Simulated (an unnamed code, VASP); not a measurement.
# One calculation of WS2, two programs

INCAR

```
SYSTEM = WS2
  PREC = Accurate
  ENCUT = 400
  EDIFF = 1E-6
  ISMEAR = 0
  SIGMA = 0.1
  LREAL = .FALSE.
  LASPH = .TRUE.
  NELM = 120
  ALGO = Normal
  ISIF = 2
  LWAVE = .FALSE.
  LCHARG = .FALSE.
  LDIPOL = .TRUE.
  IDIPOL = 3
  DIPOL = 0.5 0.5 0.253
  GGA = PE
  IVDW = 12
  NBANDS = 20
  GGA_COMPAT = .FALSE.
  NELMDL = -8
```

KPOINTS

```
regular mesh
0
G
  12 12 1
  0 0 0
```

Contents of POSCAR:

```
WS2
1.0
    3.2272146421      0.0000000000      0.0000000000
   -1.6136073210      2.7948498636      0.0000000000
    0.0000000000      0.0000000000     24.0544431946
W S
1 2
Direct
    0.0000000000      0.0000000000      0.2532948651
    0.3333333333      0.6666666667      0.3195141050
    0.6666666667      0.3333333333      0.1870756252
```

Input for the unnamed code:

```yaml
crystal:
  lattice:
    - [3.2272146421, 0.0, 0.0]
    - [-1.613607321, 2.7948498636, 0.0]
    - [0.0, 0.0, 24.0544431946]
  atoms:
    - { symbol: W, position: [0.0, 0.0, 0.2532948651] }
    - { symbol: S, position: [0.3333333333, 0.6666666667, 0.319514105] }
    - { symbol: S, position: [0.6666666667, 0.3333333333, 0.1870756252] }
basis:
  ecutwfc: 420
kpoints:
  mp_grid: { grid: [12, 12, 1] }
hamiltonian:
  xc: pbe
  pseudopotentials: { kind: paw, paw: { folder: soft_1 } }
  dispersion: d3bj
scf:
  occupations: { method: gaussian, width: 0.1 }
output:
  forces: true
  eigenvalues: true
  write_density: true
  write_potential: true
  elf: true
  volumetric_format: npy
efield:
  axis: 3
  dipole_correction: true
  ramp_width: 0.04
```

Alike in both runs: task single point; functional PBE; dispersion D3(BJ); k mesh 12 × 12 × 1; occupations gaussian, width 0.1 eV; no spin polarisation.

|  | VASP | unnamed code |
| --- | --- | --- |
| version | VASP 6.6.1 | unnamed code |
| potentials or method | VASP PAW PBE potentials, release 64 (W_sv, S), cutoff 400 eV | scalar-relativistic, plane waves, PAW |
| valence electrons in the cell | 26 | 26 |

```csv
,VASP,unnamed code,unnamed code less VASP
gap on the k mesh at the Fermi level (eV),none,none,-
rms of the force components (eV/Å),0.220,0.220,+0.0006
```

Atom by atom the forces differ by 0.001 eV/Å (rms over components). A gap of «none» marks a metal or a gap that the smearing closes. The unnamed code's warnings: xc potential rough in thin density.

Neither program's run includes spin-orbit coupling.

How long it took:

- unnamed code: 9.4 s of wall time on 1 thread of an Arm Neoverse V1, started by `dft run input.yaml --threads 1 --pin off --max-ram 3072MiB --backend cpu --events-out ev --progress --plain --runs-dir out`.

Each run was timed once on a host shared with other jobs, which can slow it. A time includes anything else that the run computed. The unnamed code was a development build.
